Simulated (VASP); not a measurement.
# Zr2CF2 in VASP: relaxation of the atoms with PBE+D3(BJ)

Aim: the relaxation of the atoms of Zr2CF2 with PBE+D3(BJ).

Program: VASP 6.6.1. These are calculated values, not measurements. Logs are shortened: lines on timing, memory, paths and dates and some standing lists are left out, and cuts for length are marked.

## (1) The cell of the first run

The cell holds a slab with vacuum, 5 atoms: a = 3.347 Å, b = 3.298 Å, c = 34.000 Å, α = 90.00°, β = 90.00°, γ = 120.49°.

## (2) Relaxation of the atoms, PBE+D3(BJ) (strain along x +0.020)

Input file INCAR:

```
ALGO = Normal
DIPOL = 0.5 0.5 0.500
EDIFF = 1E-6
EDIFFG = -0.01
ENCUT = 520
GGA = PE
IBRION = 2
IDIPOL = 3
ISIF = 2
ISMEAR = 0
IVDW = 12
LASPH = T
LCHARG = F
LDIPOL = T
LREAL = F
LWAVE = F
NELM = 100
NSW = 60
PREC = Accurate
SIGMA = 0.1
```

Input file KPOINTS:

```
k-points
0
Gamma
  12 12 1
```

Input file POSCAR:

```
Zr2CF2
1.0
    3.3472585161      0.0000000000      0.0000000000
   -1.6736292580      2.8419714784      0.0000000000
    0.0000000000      0.0000000000     34.0000000000
Zr C F
2 1 2
Direct
    0.3333333333      0.6666666667      0.5362569055
    0.6666666667      0.3333333333      0.4637430945
    0.0000000000      0.0000000000      0.5000000000
    0.6666666667      0.3333333333      0.5755410036
    0.3333333333      0.6666666667      0.4244589964
```

Potentials or basis: VASP PAW PBE potentials, release 64 (Zr_sv, C, F).

Run with:

```console
> cat potpaw_PBE.64/Zr_sv/POTCAR potpaw_PBE.64/C/POTCAR potpaw_PBE.64/F/POTCAR > POTCAR
> mpirun -np 1 vasp_std > vasp.out
```

OUTCAR:

```text
EDIFF = 1E-6
   EDIFFG = -0.01
   ENCUT = 520
   GGA = PE
   IBRION = 2
   ISIF = 2
   ISMEAR = 0
   IVDW = 12
   LASPH = T
   LREAL = F
   NELM = 100
   NSW = 60
   PREC = Accurate
 IVDW          = 12

 ion  position               nearest neighbor table
   1  0.333  0.667  0.536-   3 2.26   3 2.28   3 2.28   4 2.32   4 2.34   4 2.34   2 3.11   2 3.13
                             2 3.13
   2  0.667  0.333  0.464-   3 2.26   3 2.28   3 2.28   5 2.32   5 2.34   5 2.34   1 3.11   1 3.13
                             1 3.13
   3  0.000  0.000  0.500-   1 2.26   2 2.26   2 2.28   1 2.28   2 2.28   1 2.28
   4  0.667  0.333  0.576-   1 2.32   1 2.34   1 2.34
   5  0.333  0.667  0.424-   2 2.32   2 2.34   2 2.34

  Warning from LATTYP: Monoclinic adjustment (A1->A3, A2->A1, A3->A2)!
  LATTYP: Found a base centered orthorhombic cell.
 ALAT       =     3.3472585161
 B/A-ratio  =     1.6980890270
 C/A-ratio  =    10.1575662102

  Lattice vectors:

 A1 = (   1.6736292580,  -2.8419714784,   0.0000000000)
 A2 = (   1.6736292581,   2.8419714784,   0.0000000000)
 A3 = (   0.0000000000,   0.0000000000,  34.0000000000)

Analysis of symmetry for initial positions (statically):
=====================================================================
 Subroutine PRICEL returns:
 Original cell was already a primitive cell.

 Routine SETGRP: Setting up the symmetry group for a
 base centered orthorhombic supercell.

 Subroutine GETGRP returns: Found  4 space group operations
 (whereof  4 operations were pure point group operations)
 out of a pool of  8 trial point group operations.

The static configuration has the point symmetry C_2h.

Analysis of symmetry for dynamics (positions and initial velocities):
=====================================================================
 Subroutine PRICEL returns:
 Original cell was already a primitive cell.

 Routine SETGRP: Setting up the symmetry group for a
 base centered orthorhombic supercell.

 Subroutine GETGRP returns: Found  4 space group operations
 (whereof  4 operations were pure point group operations)
 out of a pool of  8 trial point group operations.

The dynamic configuration has the point symmetry C_2h.

 Subroutine INISYM returns: Found  4 space group operations
 (whereof  4 operations are pure point group operations),
 and found     1 'primitive' translations

----------------------------------------------------------------------------------------

                                     Primitive cell

  volume of cell :     323.4356

  direct lattice vectors                    reciprocal lattice vectors
     3.347258516  0.000000000  0.000000000     0.298751947  0.175934208  0.000000000
    -1.673629258  2.841971478  0.000000000     0.000000000  0.351868415  0.000000000
     0.000000000  0.000000000 34.000000000     0.000000000  0.000000000  0.029411765

  length of vectors
     3.347258516  3.298156573 34.000000000     0.346706751  0.351868415  0.029411765

  position of ions in fractional coordinates (direct lattice)
     0.333333333  0.666666667  0.536256905
     0.666666667  0.333333333  0.463743095
     0.000000000  0.000000000  0.500000000
     0.666666667  0.333333333  0.575541004
     0.333333333  0.666666667  0.424458996

  ion indices of the primitive-cell ions
   primitive index   ion index
                 1           1
                 2           2
                 3           3
                 4           4
                 5           5

----------------------------------------------------------------------------------------

 KPOINTS: k-points

Automatic generation of k-mesh.
 Grid dimensions read from file:
 generate k-points for:   12   12    1

 Generating k-lattice:

  Cartesian coordinates                     Fractional coordinates (reciprocal lattice)
     0.024895996  0.014661184  0.000000000     0.083333333  0.000000000  0.000000000
     0.000000000  0.029322368  0.000000000     0.000000000  0.083333333  0.000000000
     0.000000000  0.000000000  0.029411765     0.000000000  0.000000000  1.000000000

  Length of vectors
     0.028892229  0.029322368  0.029411765

  Shift w.r.t. Gamma in fractional coordinates (k-lattice)
     0.000000000  0.000000000  0.000000000

 Subroutine IBZKPT returns following result:
 ===========================================

 Found     43 irreducible k-points:

 Following reciprocal coordinates:
            Coordinates               Weight
  0.000000  0.000000  0.000000      1.000000
  0.083333  0.000000  0.000000      4.000000
  0.166667  0.000000  0.000000      4.000000
  0.250000  0.000000  0.000000      4.000000
  0.333333  0.000000  0.000000      4.000000
  0.416667  0.000000  0.000000      4.000000
[... 16 lines left out ...]
  0.333333  0.166667  0.000000      4.000000
  0.416667  0.166667  0.000000      4.000000
 [... further k-points ...]
   k-points           NKPTS =     43   k-points in BZ     NKDIM =     43   number of bands    NBANDS=     25
   number of dos      NEDOS =    301   number of ions     NIONS =      5
   total plane-waves  NPLWV = 200704
   dimension x,y,z NGX =    28 NGY =   28 NGZ =  256
   dimension x,y,z NGXF=    56 NGYF=   56 NGZF=  512
   ions per type =               2   1   2
   NGX,Y,Z   is equivalent  to a cutoff of  13.91, 14.11, 12.52 a.u.
   NGXF,Y,Z  is equivalent  to a cutoff of  27.81, 28.23, 25.03 a.u.
 SYSTEM =  unknown system
   PREC   = accura    normal or accurate (medium, high low for compatibility)
   ISTART =      0    job   : 0-new  1-cont  2-samecut
   ICHARG =      2    charge: 1-file 2-atom 10-const
   ISPIN  =      1    spin polarized calculation?
   LNONCOLLINEAR =      F non collinear calculations
   LSORBIT =      F    spin-orbit coupling
   LASPH  =      T    aspherical Exc in radial PAW
   ENCUT  =  520.0 eV  38.22 Ry    6.18 a.u.   6.22  6.13 63.22*2*pi/ulx,y,z
   NELM   =    100;   NELMIN=  2; NELMDL= -5     # of ELM steps
   EDIFF  = 0.1E-05   stopping-criterion for ELM
   LREAL  =      F    real-space projection
   EDIFFG = -.1E-01   stopping-criterion for IOM
   NSW    =     60    number of steps for IOM
   IBRION =      2    ionic relax: 0-MD 1-quasi-New 2-CG
   NFREE  =      1    steps in history (QN), initial steepest desc. (CG)
   ISIF   =      2    stress and relaxation
   ISYM   =      2    0-nonsym 1-usesym 2-fastsym
   POTIM  = 0.5000    time-step for ionic-motion
   TEBEG  =    0.0;   TEEND  =   0.0 temperature during run
   PSTRESS=    0.0 pullay stress
   NELECT =      42.0000    total number of electrons
   NUPDOWN=      -1.0000    fix difference up-down
   EMIN   =  10.00;   EMAX   =-10.00  energy-range for DOS
   EFERMI =   0.00;   METHOD = LEGACY
   ISMEAR =     0;   SIGMA  =   0.10  broadening in eV -4-tet -1-fermi 0-gaus
   EFERMI_NEDOS =   21; number of points for ismear=-14 and -15
   IALGO  =     38    algorithm
   IMIX   =      4    mixing-type and parameters
     AMIX     =   0.40;   BMIX     =  1.00
     AMIX_MAG =   1.60;   BMIX_MAG =  1.00
  volume/ion in A,a.u.               =      64.69       436.53
  Fermi-wavevector in a.u.,A,eV,Ry     =   0.829014  1.566610  9.350802  0.687265
  Thomas-Fermi vector in A             =   1.941489
   LORBIT       =      0    0 simple, 1 ext, 2 COOP (PROOUT), +10 PAW based schemes
   GGA     = PE    functional components
   LHFCALC =     F    Hartree Fock is set to
   AEXX    =    0.0000 exact exchange contribution
   IVDW    =    12    specifies the selected vdW correction
   LEPSILON=     F    determine dielectric tensor
   LRPA    =     F    only Hartree local field effects (RPA)
 conjugate gradient relaxation of ions
 non-spin polarized calculation
 Gauss-broadening in eV      SIGMA  =   0.10
  energy-cutoff  :      520.00
  volume of cell :      323.44
 maximum number of plane-waves:      8764
 NGX is ok and might be reduce to    28
   NGX = 13   NGY = 13   NGZ =127

--------------------------------------- Ionic step        1  -------------------------------------------

 number of electron      42.0000006 magnetization

 Free energy of the ion-electron system (eV)
  ---------------------------------------------------
  ext. energy  EPLUGINS =         0.00000000
  ---------------------------------------------------
  free energy    TOTEN  =       -41.19499900 eV

  energy without entropy =      -41.18810165  energy(sigma->0) =      -41.19155033

------------------------ aborting loop because EDIFF is reached ----------------------------------------

 Edisp (eV)   -0.98410

 E8    (eV) :    -0.4640

  FORCE on cell =-STRESS in cart. coord.  units (eV):
  Direction    XX          YY          ZZ          XY          YZ          ZX
  --------------------------------------------------------------------------------------
  -------------------------------------------------------------------------------------
  Total      -2.28638    -0.87420    -0.83887    -0.00000     0.29439     0.00000
  in kB     -11.32584    -4.33044    -4.15545    -0.00000     1.45830     0.00000
  external pressure =       -6.60 kB  Pullay stress =        0.00 kB
[... 106 lines left out ...]
  FREE ENERGIE OF THE ION-ELECTRON SYSTEM (eV)
  ---------------------------------------------------
  free  energy   TOTEN  =       -42.1809416889 eV

  energy  without entropy=      -42.1738761884  energy(sigma->0) =      -42.17740894

[... ionic steps 4 to 10 ...]

--------------------------------------- Ionic step       11  -------------------------------------------

 number of electron      42.0000016 magnetization

------------------------ aborting loop because EDIFF is reached ----------------------------------------

 Edisp (eV)   -0.98664

 E8    (eV) :    -0.4652
[... 32 lines left out ...]
  energy  without entropy=      -42.1753077197  energy(sigma->0) =      -42.17883700

--------------------------------------- Ionic step       12  -------------------------------------------

 number of electron      42.0000016 magnetization

 dipolmoment           0.000000      0.000000     -0.000000 electrons x Angstroem

------------------------ aborting loop because EDIFF is reached ----------------------------------------

 Edisp (eV)   -0.98664

 E8    (eV) :    -0.4652

  FORCE on cell =-STRESS in cart. coord.  units (eV):
  Direction    XX          YY          ZZ          XY          YZ          ZX
  --------------------------------------------------------------------------------------
  -------------------------------------------------------------------------------------
  Total      -1.92992    -0.65684    -0.06514    -0.00000     0.05070     0.00000
  in kB      -9.56007    -3.25372    -0.32266    -0.00000     0.25114     0.00000
  external pressure =       -4.38 kB  Pullay stress =        0.00 kB
[... 24 lines left out ...]
  energy  without entropy=      -42.1753080375  energy(sigma->0) =      -42.17883722

--------------------------------------- Ionic step       13  -------------------------------------------

 number of electron      42.0000017 magnetization

 dipolmoment           0.000000      0.000000      0.000000 electrons x Angstroem

 Free energy of the ion-electron system (eV)
  ---------------------------------------------------
  ext. energy  EPLUGINS =         0.00000000
  ---------------------------------------------------
  free energy    TOTEN  =       -41.19581805 eV

  energy without entropy =      -41.18873681  energy(sigma->0) =      -41.19227743

 E-fermi :  -1.4227     XC(G=0):  -2.5847

 val. band max:       -1.4325060715   @ k =   0.0000   0.0833   0.0000
 cond. band min:      -1.3923102712   @ k =   0.2500   0.2500   0.0000
 fundamental gap:      0.0401958003
 Fermi energy:        -1.4227045019

 k-point     1 :       0.0000    0.0000    0.0000
  band No.  band energies     occupation
      1     -50.9479      2.00000
      2     -50.8406      2.00000
      3     -29.6549      2.00000
      4     -29.0856      2.00000
      5     -28.7200      2.00000
      6     -28.7073      2.00000
[... 661 lines left out ...]
     24       1.1717      0.00000
     25       1.6825      0.00000

 [... further k-points ...]

------------------------ aborting loop because EDIFF is reached ----------------------------------------

 vacuum level on the upper side and lower side of the slab       (xc-potential included)        -0.016        -0.016

 Edisp (eV)   -0.98658

 E8    (eV) :    -0.4652

  FORCE on cell =-STRESS in cart. coord.  units (eV):
  Direction    XX          YY          ZZ          XY          YZ          ZX
  --------------------------------------------------------------------------------------
  -------------------------------------------------------------------------------------
  Total      -1.93675    -0.68147    -0.09522    -0.00000     0.02252     0.00000
  in kB      -9.59393    -3.37574    -0.47167    -0.00000     0.11157     0.00000
  external pressure =       -4.48 kB  Pullay stress =        0.00 kB
[... 20 lines left out ...]
  FREE ENERGIE OF THE ION-ELECTRON SYSTEM (eV)
  ---------------------------------------------------
  free  energy   TOTEN  =       -42.1824004346 eV

  energy  without entropy=      -42.1753191936  energy(sigma->0) =      -42.17885981

 reached required accuracy - stopping structural energy minimisation

 vacuum level on the upper side and lower side of the slab         2.571         2.571
```

It took 38 min on 1 thread of Intel Xeon Platinum 8488C (Sapphire Rapids), shared host; peak memory 0.74 GiB.

What came out:

- Free energy: -42.1824 eV
- Energy gained by relaxing: 0.7 meV/atom
- Ionic steps: 13
- Largest force after relaxing: 0.005 eV/Å
- Band gap on the k mesh: zero (bands 21 and 22 overlap by 0.54 eV)
- Dispersion energy per atom: -0.197 eV

Forces on the atoms (eV/Å):
```
Zr   0.000  0.004  0.000
Zr   0.000 -0.004  0.000
C    0.000  0.000  0.000
F    0.000  0.001  0.005
F    0.000 -0.001 -0.005
```

Step by step:
| step | energy change (eV) | largest force (eV/Å) | pressure (GPa) |
| --- | --- | --- | --- |
| 1 | 0.0000 | 0.1234 | -0.66 |
| 2 | -0.0016 | 0.0985 | -0.58 |
| 3 | -0.0018 | 0.1004 | -0.53 |
| 4 | -0.0029 | 0.0465 | -0.48 |
| 5 | -0.0030 | 0.0443 | -0.43 |
| 6 | -0.0031 | 0.0276 | -0.45 |
| 7 | -0.0031 | 0.0274 | -0.46 |
| 8 | -0.0032 | 0.0206 | -0.45 |
| 9 | -0.0032 | 0.0181 | -0.44 |
| 10 | -0.0032 | 0.0202 | -0.43 |
| 11 | -0.0033 | 0.0136 | -0.44 |
| 12 | -0.0033 | 0.0143 | -0.44 |
| 13 | -0.0033 | 0.0049 | -0.45 |

Final structure:
```
Zr C F
1.0
     3.34726    0.00000    0.00000
    -1.67363    2.84197    0.00000
     0.00000    0.00000   34.00000
Zr C F
2 1 2
Direct
  0.33441 0.66881 0.53601
  0.66560 0.33119 0.46399
  0.00000 0.00000 0.50000
  0.66903 0.33807 0.57502
  0.33097 0.66193 0.42498
```

Caveat: the cell differs from its parent crystal (strain along x +0.020).

The gap in the log of VASP goes by the Fermi energy; the results here count the filled bands.